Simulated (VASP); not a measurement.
# SrTiO3 (Pm-3m) in VASP: a series of runs

The runs below take SrTiO3 through relaxation of cell and atoms, single point, with PBE, RPBE.

All numbers are computed with VASP 6.6.1; they aren't measurements. Logs are shortened: lines on timing, memory, paths and dates and some standing lists are left out, and cuts for length are marked.

## (1) The cell of the first run

The structure is cubic, space group Pm-3m (No. 221). Conventional cell: a = 3.913 Å, b = 3.913 Å, c = 3.913 Å, α = 90.00°, β = 90.00°, γ = 90.00°. Within 3.6 Å of Sr (site symmetry m-3m) lie 12 O at 2.77 Å and 8 Ti at 3.39 Å. Within 2.6 Å of Ti (site symmetry m-3m) lie 6 O at 1.96 Å. Within 2.6 Å of O (site symmetry 4/mmm) lie 2 Ti at 1.96 Å.

## (2) Relaxation of cell and atoms, PBE

File INCAR:

```
PREC = Accurate ; ENCUT = 600
EDIFF = 1E-7 ; ISMEAR = 0
SIGMA = 0.02 ; LREAL = False
LASPH = True ; NELM = 100
ALGO = Normal ; ISIF = 3
LWAVE = False ; LCHARG = False
GGA = PE ; IBRION = 2
NSW = 100 ; EDIFFG = -0.005
```

File KPOINTS:

```
regular mesh
0
Gamma
  8 8 8
```

File POSCAR:

```
SrTiO3
1.0
    3.9127013100      0.0000000000      0.0000000000
    0.0000000000      3.9127013100      0.0000000000
    0.0000000000      0.0000000000      3.9127013100
Sr Ti O
1 1 3
Direct
    0.0000000000      0.0000000000      0.0000000000
    0.5000000000      0.5000000000      0.5000000000
    0.5000000000      0.0000000000      0.5000000000
    0.5000000000      0.5000000000      0.0000000000
    0.0000000000      0.5000000000      0.5000000000
```

Potentials or basis: VASP PAW PBE potentials, release 64 (Sr_sv, Ti_sv, O).

The run is started by

```sh
$ cat potpaw_PBE.64/Sr_sv/POTCAR potpaw_PBE.64/Ti_sv/POTCAR potpaw_PBE.64/O/POTCAR > POTCAR
$ mpirun -np 1 vasp_std > vasp.out
```

OUTCAR:

```text
PREC = Accurate
   ENCUT = 600
   EDIFF = 1E-7
   ISMEAR = 0
   LREAL = False
   LASPH = True
   NELM = 100
   ISIF = 3
   GGA = PE
   IBRION = 2
   NSW = 100
   EDIFFG = -0.005

 ion  position               nearest neighbor table
   1  0.000  0.000  0.000-   3 2.77   4 2.77   5 2.77   3 2.77   5 2.77   4 2.77   5 2.77   5 2.77
                             3 2.77   4 2.77   3 2.77   4 2.77   2 3.39   2 3.39   2 3.39   2 3.39
   2  0.500  0.500  0.500-   3 1.96   4 1.96   5 1.96   4 1.96   3 1.96   5 1.96   1 3.39   1 3.39
                             1 3.39   1 3.39   1 3.39   1 3.39   1 3.39   1 3.39
   3  0.500  0.000  0.500-   2 1.96   2 1.96   1 2.77   1 2.77   1 2.77   1 2.77
   4  0.500  0.500  0.000-   2 1.96   2 1.96   1 2.77   1 2.77   1 2.77   1 2.77
   5  0.000  0.500  0.500-   2 1.96   2 1.96   1 2.77   1 2.77   1 2.77   1 2.77

  LATTYP: Found a simple cubic cell.
 ALAT       =     3.9127013100

  Lattice vectors:

 A1 = (   3.9127013100,   0.0000000000,   0.0000000000)
 A2 = (   0.0000000000,   3.9127013100,   0.0000000000)
 A3 = (   0.0000000000,   0.0000000000,   3.9127013100)

Analysis of symmetry for initial positions (statically):
=====================================================================
 Subroutine PRICEL returns:
 Original cell was already a primitive cell.

 Routine SETGRP: Setting up the symmetry group for a
 simple cubic supercell.

 Subroutine GETGRP returns: Found 48 space group operations
 (whereof 48 operations were pure point group operations)
 out of a pool of 48 trial point group operations.

The static configuration has the point symmetry O_h .

Analysis of symmetry for dynamics (positions and initial velocities):
=====================================================================
 Subroutine PRICEL returns:
 Original cell was already a primitive cell.

 Routine SETGRP: Setting up the symmetry group for a
 simple cubic supercell.

 Subroutine GETGRP returns: Found 48 space group operations
 (whereof 48 operations were pure point group operations)
 out of a pool of 48 trial point group operations.

The dynamic configuration has the point symmetry O_h .

 Subroutine INISYM returns: Found 48 space group operations
 (whereof 48 operations are pure point group operations),
 and found     1 'primitive' translations

[... 104 lines left out ...]
   IBRION =      2    ionic relax: 0-MD 1-quasi-New 2-CG
   NFREE  =      1    steps in history (QN), initial steepest desc. (CG)
   ISIF   =      3    stress and relaxation
   ISYM   =      2    0-nonsym 1-usesym 2-fastsym
   POTIM  = 0.5000    time-step for ionic-motion
   TEBEG  =    0.0;   TEEND  =   0.0 temperature during run
   PSTRESS=    0.0 pullay stress
   NELECT =      40.0000    total number of electrons
   NUPDOWN=      -1.0000    fix difference up-down
   EMIN   =  10.00;   EMAX   =-10.00  energy-range for DOS
   EFERMI =   0.00;   METHOD = LEGACY
   ISMEAR =     0;   SIGMA  =   0.02  broadening in eV -4-tet -1-fermi 0-gaus
   EFERMI_NEDOS =   21; number of points for ismear=-14 and -15
   IALGO  =     38    algorithm
   IMIX   =      4    mixing-type and parameters
     AMIX     =   0.40;   BMIX     =  1.00
     AMIX_MAG =   1.60;   BMIX_MAG =  1.00
  volume/ion in A,a.u.               =      11.98        80.85
  Fermi-wavevector in a.u.,A,eV,Ry     =   1.430929  2.704064 27.858721  2.047558
  Thomas-Fermi vector in A             =   2.550721
   LORBIT       =      0    0 simple, 1 ext, 2 COOP (PROOUT), +10 PAW based schemes
   GGA     = PE    functional components
   LHFCALC =     F    Hartree Fock is set to
   AEXX    =    0.0000 exact exchange contribution
   IVDW    =     0    specifies the selected vdW correction
   LEPSILON=     F    determine dielectric tensor
   LRPA    =     F    only Hartree local field effects (RPA)
 conjugate gradient relaxation of ions
 non-spin polarized calculation
 Gauss-broadening in eV      SIGMA  =   0.02
  energy-cutoff  :      600.00
  volume of cell :       59.90
 maximum number of plane-waves:      2021
 NGX is ok and might be reduce to    32

--------------------------------------- Ionic step        1  -------------------------------------------

 number of electron      39.9999977 magnetization

 Free energy of the ion-electron system (eV)
  ---------------------------------------------------
  ext. energy  EPLUGINS =         0.00000000
  ---------------------------------------------------
  free energy    TOTEN  =       -40.09347549 eV

  energy without entropy =      -40.09347549  energy(sigma->0) =      -40.09347549

------------------------ aborting loop because EDIFF is reached ----------------------------------------

  FORCE on cell =-STRESS in cart. coord.  units (eV):
  Direction    XX          YY          ZZ          XY          YZ          ZX
  --------------------------------------------------------------------------------------
  -------------------------------------------------------------------------------------
  Total        1.3733367      1.3733367      1.3733367      0.0000000      0.0000000      0.0000000
  in kB       36.7330937     36.7330937     36.7330937      0.0000000      0.0000000      0.0000000
  external PRESSURE =      36.7330937 kB  Pullay stress =       0.0000000 kB
[... 65 lines left out ...]
--------------------------------------- Ionic step        3  -------------------------------------------

 number of electron      39.9999974 magnetization

 Free energy of the ion-electron system (eV)
  ---------------------------------------------------
  ext. energy  EPLUGINS =         0.00000000
  ---------------------------------------------------
  free energy    TOTEN  =       -40.10765125 eV

  energy without entropy =      -40.10765125  energy(sigma->0) =      -40.10765125

 E-fermi :   4.1525     XC(G=0): -11.1299

 val. band max:        3.9468759054   @ k =   0.5000   0.5000   0.5000
 cond. band min:       5.7537344649   @ k =   0.0000   0.0000   0.0000
 fundamental gap:      1.8068585595
 Fermi energy:         4.1525273035

 k-point     1 :       0.0000    0.0000    0.0000
  band No.  band energies     occupation
      1     -52.6266      2.00000
      2     -28.9253      2.00000
      3     -28.8563      2.00000
      4     -28.8563      2.00000
      5     -28.8563      2.00000
      6     -13.3841      2.00000
[... 637 lines left out ...]
     23       7.9488      0.00000
     24       9.4623      0.00000

 [... further k-points ...]

------------------------ aborting loop because EDIFF is reached ----------------------------------------

  FORCE on cell =-STRESS in cart. coord.  units (eV):
  Direction    XX          YY          ZZ          XY          YZ          ZX
  --------------------------------------------------------------------------------------
  -------------------------------------------------------------------------------------
  Total       -0.0023500     -0.0023500     -0.0023500     -0.0000000     -0.0000000     -0.0000000
  in kB       -0.0615591     -0.0615591     -0.0615591     -0.0000000     -0.0000000     -0.0000000
  external PRESSURE =      -0.0615591 kB  Pullay stress =       0.0000000 kB
[... 20 lines left out ...]
  FREE ENERGIE OF THE ION-ELECTRON SYSTEM (eV)
  ---------------------------------------------------
  free  energy   TOTEN  =       -40.1076512456 eV

  energy  without entropy=      -40.1076512456  energy(sigma->0) =      -40.10765125

 reached required accuracy - stopping structural energy minimisation
```

Run time: 2.8 min. Hardware: 1 thread of Intel Xeon Platinum 8259CL at 2.50GHz (Skylake/Cascade Lake), shared host; peak memory 0.23 GiB.

Results:

| Quantity | Value |
| --- | --- |
| Free energy | -40.1077 eV |
| Relaxed volume | 12.23 Å³/atom |
| Relaxed cell | a = 3.940 Å, b = 3.940 Å, c = 3.940 Å, α = 90.00°, β = 90.00°, γ = 90.00° |
| Space group after relaxing (to 0.1 Å) | Pm-3m (No. 221) |
| Energy gained by relaxing | 2.8 meV/atom |
| Ionic steps | 3 |
| Pressure after relaxing | 0.0 GPa |
| Band gap on the k mesh | 1.81 eV (least direct gap 2.18 eV) |

The path:
| step | energy change (eV) | largest force (eV/Å) | pressure (GPa) | volume (Å³) |
| --- | --- | --- | --- | --- |
| 1 | 0.0000 | 0.0000 | 3.67 | 59.90 |
| 2 | -0.0031 | 0.0000 | -3.02 | 62.31 |
| 3 | -0.0142 | 0.0000 | -0.01 | 61.16 |

Final structure:
```cif
data_structure
_symmetry_space_group_name_H-M 'P 1'
_symmetry_Int_Tables_number 1
_cell_length_a 3.9400
_cell_length_b 3.9400
_cell_length_c 3.9400
_cell_angle_alpha 90.000
_cell_angle_beta 90.000
_cell_angle_gamma 90.000
_cell_volume 61.16
loop_
_atom_site_label
_atom_site_type_symbol
_atom_site_fract_x
_atom_site_fract_y
_atom_site_fract_z
_atom_site_occupancy
Sr1 Sr 0.00000 0.00000 0.00000 1
Ti1 Ti 0.50000 0.50000 0.50000 1
O1 O 0.50000 0.00000 0.50000 1
O2 O 0.50000 0.50000 0.00000 1
O3 O 0.00000 0.50000 0.50000 1
```

Levels at points of the mesh, in eV from the valence-band top:
| k point | band 18 | band 19 | band 20 | band 21 | band 22 | band 23 |
| --- | --- | --- | --- | --- | --- | --- |
| (0.00, 0.00, 0.00) | -0.37 | -0.37 | -0.37 | 1.81 | 1.81 | 1.81 |
| (0.50, 0.00, 0.00) | -1.90 | -0.73 | -0.73 | 1.96 | 3.64 | 3.64 |
| (0.50, 0.50, 0.00) | -1.54 | -1.54 | -0.09 | 3.65 | 3.65 | 4.09 |
| (0.50, 0.50, 0.50) | 0.00 | 0.00 | 0.00 | 4.29 | 4.29 | 4.29 |

A k mesh can miss the band edges.

## (3) Single point, RPBE

This run uses another cell than the first one, of 12.20 Å³/atom.

File INCAR:

```
  ALGO = Normal
  EDIFF = 1E-6
  ENCUT = 600
  GGA = RP
  GGA_COMPAT = False
  ISIF = 2
  ISMEAR = -4
  LASPH = True
  LCHARG = False
  LREAL = False
  LWAVE = False
  NBANDS = 28
  NELM = 120
  PREC = Accurate
  SIGMA = 0.02
```

File KPOINTS:

```
k-points
0
Gamma
  8 8 8
```

POSCAR, as its differences from that of step 2:

```diff
@@ -2,5 +2,5 @@
 1.0
-    3.9127013100      0.0000000000      0.0000000000
-    0.0000000000      3.9127013100      0.0000000000
-    0.0000000000      0.0000000000      3.9127013100
+    3.9364226085      0.0000000000      0.0000000000
+    0.0000000000      3.9364226085      0.0000000000
+    0.0000000000      0.0000000000      3.9364226085
 Sr Ti O
```

Potentials or basis: VASP PAW PBE potentials, release 64 (Sr_sv, Ti_sv, O).

The run is started by

```sh
$ cat potpaw_PBE.64/Sr_sv/POTCAR potpaw_PBE.64/Ti_sv/POTCAR potpaw_PBE.64/O/POTCAR > POTCAR
$ mpirun -np 1 vasp_std > vasp.out
```

OUTCAR:

```text
EDIFF = 1E-6
   ENCUT = 600
   GGA = RP
   ISIF = 2
   ISMEAR = -4
   LASPH = True
   LREAL = False
   NELM = 120
   PREC = Accurate

 ion  position               nearest neighbor table
   1  0.000  0.000  0.000-   3 2.78   4 2.78   5 2.78   3 2.78   5 2.78   4 2.78   5 2.78   5 2.78
                             3 2.78   4 2.78   3 2.78   4 2.78   2 3.41   2 3.41   2 3.41   2 3.41
   2  0.500  0.500  0.500-   3 1.97   4 1.97   5 1.97   4 1.97   3 1.97   5 1.97   1 3.41   1 3.41
                             1 3.41   1 3.41   1 3.41   1 3.41   1 3.41   1 3.41
   3  0.500  0.000  0.500-   2 1.97   2 1.97   1 2.78   1 2.78   1 2.78   1 2.78
   4  0.500  0.500  0.000-   2 1.97   2 1.97   1 2.78   1 2.78   1 2.78   1 2.78
   5  0.000  0.500  0.500-   2 1.97   2 1.97   1 2.78   1 2.78   1 2.78   1 2.78

  LATTYP: Found a simple cubic cell.
 ALAT       =     3.9364226085

  Lattice vectors:

 A1 = (   3.9364226085,   0.0000000000,   0.0000000000)
 A2 = (   0.0000000000,   3.9364226085,   0.0000000000)
 A3 = (   0.0000000000,   0.0000000000,   3.9364226085)

Analysis of symmetry for initial positions (statically):
=====================================================================
 Subroutine PRICEL returns:
 Original cell was already a primitive cell.

 Routine SETGRP: Setting up the symmetry group for a
 simple cubic supercell.

 Subroutine GETGRP returns: Found 48 space group operations
 (whereof 48 operations were pure point group operations)
 out of a pool of 48 trial point group operations.

The static configuration has the point symmetry O_h .

Analysis of symmetry for dynamics (positions and initial velocities):
=====================================================================
 Subroutine PRICEL returns:
 Original cell was already a primitive cell.

 Routine SETGRP: Setting up the symmetry group for a
 simple cubic supercell.

 Subroutine GETGRP returns: Found 48 space group operations
[... 133 lines left out ...]
  Fermi-wavevector in a.u.,A,eV,Ry     =   1.422306  2.687769 27.523974  2.022955
  Thomas-Fermi vector in A             =   2.543024
   LORBIT       =      0    0 simple, 1 ext, 2 COOP (PROOUT), +10 PAW based schemes
   GGA     = RP    functional components
   LHFCALC =     F    Hartree Fock is set to
   AEXX    =    0.0000 exact exchange contribution
   IVDW    =     0    specifies the selected vdW correction
   LEPSILON=     F    determine dielectric tensor
   LRPA    =     F    only Hartree local field effects (RPA)
 non-spin polarized calculation
 Fermi weights with tetrahedron method witout Bloechl corrections
  energy-cutoff  :      600.00
  volume of cell :       61.00
 maximum number of plane-waves:      2048
 NGX is ok and might be reduce to    32

 number of electron      39.9999974 magnetization

 Free energy of the ion-electron system (eV)
  ---------------------------------------------------
  ext. energy  EPLUGINS =         0.00000000
  ---------------------------------------------------
  free energy    TOTEN  =       -38.09403086 eV

  energy without entropy =      -38.09403086  energy(sigma->0) =      -38.09403086

 E-fermi :   4.2985     XC(G=0): -10.9043

 val. band max:        4.1236879955   @ k =   0.5000   0.5000   0.5000
 cond. band min:       5.9779331567   @ k =   0.0000   0.0000   0.0000
 fundamental gap:      1.8542451612
 Fermi energy:         4.2985392198

 k-point     1 :       0.0000    0.0000    0.0000
  band No.  band energies     occupation
      1     -52.5864      2.00000
      2     -28.8317      2.00000
      3     -28.7430      2.00000
      4     -28.7430      2.00000
      5     -28.7430      2.00000
      6     -13.3034      2.00000
[... 733 lines left out ...]
     27      12.3140      0.00000
     28      12.7846      0.00000

 [... further k-points ...]

------------------------ aborting loop because EDIFF is reached ----------------------------------------

  FORCE on cell =-STRESS in cart. coord.  units (eV):
  Direction    XX          YY          ZZ          XY          YZ          ZX
  --------------------------------------------------------------------------------------
  -------------------------------------------------------------------------------------
  Total        1.8525308      1.8525308      1.8525308      0.0000000      0.0000000      0.0000000
  in kB       48.6598610     48.6598610     48.6598610      0.0000000      0.0000000      0.0000000
  external PRESSURE =      48.6598610 kB  Pullay stress =       0.0000000 kB

 VOLUME and BASIS-vectors are now :
 -----------------------------------------------------------------------------
  energy-cutoff  :      600.00
  volume of cell :       61.00
      direct lattice vectors                 reciprocal lattice vectors
     3.936422609  0.000000000  0.000000000     0.254037765  0.000000000  0.000000000
     0.000000000  3.936422609  0.000000000     0.000000000  0.254037765  0.000000000
     0.000000000  0.000000000  3.936422609     0.000000000  0.000000000  0.254037765

 POSITION                                       TOTAL-FORCE (eV/Angst)
 -----------------------------------------------------------------------------------
      0.00000      0.00000      0.00000         0.000000      0.000000      0.000000
      1.96821      1.96821      1.96821         0.000000      0.000000      0.000000
      1.96821      0.00000      1.96821         0.000000      0.000000      0.000000
      1.96821      1.96821      0.00000         0.000000      0.000000      0.000000
      0.00000      1.96821      1.96821         0.000000      0.000000      0.000000
 -----------------------------------------------------------------------------------
    total drift:                                0.000000     -0.000000     -0.000000

  FREE ENERGIE OF THE ION-ELECTRON SYSTEM (eV)
  ---------------------------------------------------
  free  energy   TOTEN  =       -38.0940308634 eV

  energy  without entropy=      -38.0940308634  energy(sigma->0) =      -38.09403086
```

OSZICAR:

```text
N       E                     dE             d eps       ncg     rms          rms(c)
DAV:   1     0.468053367074E+03    0.46805E+03   -0.23212E+04  1960   0.176E+03
DAV:   2     0.140091983128E+01   -0.46665E+03   -0.44509E+03  2260   0.464E+02
DAV:   3    -0.458712758575E+02   -0.47272E+02   -0.46880E+02  2676   0.142E+02
DAV:   4    -0.483585881727E+02   -0.24873E+01   -0.24820E+01  3012   0.276E+01
DAV:   5    -0.484272229488E+02   -0.68635E-01   -0.68623E-01  2676   0.386E+00    0.256E+01
DAV:   6    -0.380653761984E+02    0.10362E+02   -0.53878E+01  2788   0.638E+01    0.134E+01
DAV:   7    -0.381468053242E+02   -0.81429E-01   -0.79941E+00  2552   0.212E+01    0.102E+01
DAV:   8    -0.381064804326E+02    0.40325E-01   -0.11394E+00  2392   0.110E+01    0.329E+00
DAV:   9    -0.381076967029E+02   -0.12163E-02   -0.26365E-01  2544   0.394E+00    0.129E+00
DAV:  10    -0.380964895709E+02    0.11207E-01   -0.73938E-02  2556   0.210E+00    0.579E-01
DAV:  11    -0.380941038308E+02    0.23857E-02   -0.15823E-02  2976   0.138E+00    0.164E-01
DAV:  12    -0.380939753955E+02    0.12844E-03   -0.14461E-03  2308   0.406E-01    0.119E-01
DAV:  13    -0.380940612724E+02   -0.85877E-04   -0.28460E-04  2888   0.128E-01    0.820E-02
DAV:  14    -0.380940304725E+02    0.30800E-04   -0.29666E-04  2436   0.165E-01    0.278E-02
DAV:  15    -0.380940320485E+02   -0.15761E-05   -0.46657E-05  2728   0.560E-02    0.214E-02
DAV:  16    -0.380940307922E+02    0.12563E-05   -0.54709E-06  2224   0.279E-02    0.683E-03
DAV:  17    -0.380940308634E+02   -0.71231E-07   -0.84896E-07  1656   0.102E-02
   1 F= -.38094031E+02 E0= -.38094031E+02  d E =0.000000E+00
```

stdout:

```text
POSCAR found type information on POSCAR SrTiO
 POSCAR found :  3 types and       5 ions
 scaLAPACK will be used
 -----------------------------------------------------------------------------
|                                                                             |
|                                                                             |
|     You enforced a specific xc type in the INCAR file but a different       |
|     I HOPE YOU KNOW WHAT YOU ARE DOING!                                     |
|                                                                             |
 -----------------------------------------------------------------------------

 LDA part: xc-table for (Slater+PW92), standard interpolation
 POSCAR, INCAR and KPOINTS ok, starting setup
 FFT: planning ... GRIDC
 FFT: planning ... GRID_SOFT
 FFT: planning ... GRID
 WAVECAR not read
 entering main loop
```

Wall time 74 s (1 thread of Intel Xeon (Emerald Rapids), shared host); peak memory 0.23 GiB.

Results:

- Free energy: -38.0940 eV
- Pressure: 4.9 GPa
- Band gap on the k mesh: 1.85 eV (least direct gap 2.22 eV)

Caveat: the cell stands under pressure; the PAW data sets were made with another functional, which shifts forces and pressure a little.
